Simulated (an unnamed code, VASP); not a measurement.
# Mn in VASP and in the unnamed code

```xyz
8
Lattice="4.3668 0.0000 0.0000 0.0000 4.3668 0.0000 0.0000 0.0000 4.3668" Properties=species:S:1:pos:R:3 pbc="T T T"
Mn    0.0000    0.0000    4.3668
Mn    2.1834    2.1834    2.1834
Mn    1.0917    0.0000    2.1834
Mn    3.2751    0.0000    2.1834
Mn    2.1834    1.0917    4.3668
Mn    2.1834    3.2751    4.3668
Mn    4.3668    2.1834    1.0917
Mn    4.3668    2.1834    3.2751
```

Alike in both runs: functional PBEsol; k mesh 6 × 6 × 6; occupations fermi-dirac, width 0.1 eV; no spin polarisation.

The unnamed code relaxed the structure, and its values are those at the end. VASP's run is a single point on that final structure, the one shown.

|  | VASP | unnamed code |
| --- | --- | --- |
| version | VASP 6.6.1 | unnamed code |
| potentials or method | VASP PAW PBE potentials, release 64 (Mn_pv) | plane waves (420 eV) with PAW, scalar-relativistic |
| plane-wave cutoff (eV) | 520 | 420 |
| valence electrons in the cell | 104 | 120 |

```csv
,VASP,unnamed code,unnamed code less VASP
pressure (GPa),0.1,0.0,-0.11
```

VASP's potentials were made for PBE, not for PBEsol, and the unnamed code warns of the same on its side. VASP's potentials hold 104 valence electrons a cell and the unnamed code's 120, so a difference there can come from the potentials and not from the codes.

Time and hardware:

|  | VASP | unnamed code |
| --- | --- | --- |
| wall time | not given | 12 s |
| run on | 1 core | 4 threads |
| processor | Intel Xeon 6975P-C (Granite Rapids) | Arm Neoverse V2 |
| launch command | `mpirun -np 1 vasp_std > vasp.out` | `dft run input.yaml --threads 4 --pin off --max-ram 8192MiB --backend cpu --events-out ev --progress --plain --runs-dir out` |

Each run was timed once on a shared host, so it is rough. The unnamed code's time covers its whole relaxation, of 6 steps. The unnamed code was a development build. These times show the scale of the cost.
